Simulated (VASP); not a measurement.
A run of VASP 6.6.1:

File INCAR:

```
PREC = Accurate ; ENCUT = 600
EDIFF = 1E-6 ; ISMEAR = 1
SIGMA = 0.2 ; LREAL = False
LASPH = True ; NELM = 200
ALGO = Normal ; ISIF = 2
LWAVE = False ; LCHARG = True
ISPIN = 2 ; MAGMOM = 2.43 0.2
LORBIT = 11 ; NUPDOWN = 2.5
LMAXMIX = 4 ; GGA = RP
IVDW = 12 ; LELF = True
LVHAR = True ; NBANDS = 18
GGA_COMPAT = False
```

The input KPOINTS:

```
regular mesh
0
Gamma
  6 6 6
```

Contents of POSCAR:

```
CoO
1.0
   -1.5080000000      1.5080000000      2.1072475400
    1.5080000000     -1.5080000000      2.1072475400
    1.5080000000      1.5080000000     -2.1072475400
Co O
1 1
Direct
    0.0000000000      0.0000000000      0.0000000000
    0.5000000000      0.5000000000      0.0000000000
```

Potentials or basis: VASP PAW PBE potentials, release 64 (Co, O).

Run with:

```bash
$ cat potpaw_PBE.64/Co/POTCAR potpaw_PBE.64/O/POTCAR > POTCAR
$ mpirun -np 1 vasp_std > vasp.out
```

Hardware: 1 thread of Intel Xeon 8259CL (shared host).

How long does it take, and how much memory?

Wall time 67 s on 1 thread of Intel Xeon 8259CL, with other jobs on the host, peak memory 0.14 GiB. Counts: scf iterations 17, k points 30.
